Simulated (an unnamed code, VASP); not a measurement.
# One calculation of Si, two programs

```
CELL_PARAMETERS angstrom
2.49950 0.00000 0.00000
0.00000 2.49950 0.00000
0.00000 0.00000 2.49950
ATOMIC_POSITIONS crystal
Si 0.00000 0.00000 0.00000
```

Alike in both runs: task single point; functional LDA; k mesh 14 × 14 × 14; occupations fermi-dirac, width 0.1 eV; no spin polarisation.

```csv
,VASP,unnamed code
version,VASP 6.6.1,unnamed code
potentials or method,"VASP PAW LDA potentials, release 64 (Si), cutoff 520 eV","plane waves (420 eV) with PAW, scalar-relativistic"
valence electrons in the cell,4,4
```

|  | VASP | unnamed code | unnamed code less VASP |
| --- | --- | --- | --- |
| pressure (GPa) | 0.5 | 0.4 | -0.08 |

LDA's correlation is that of Perdew and Zunger in VASP and of Perdew and Wang (1992) in the unnamed code.
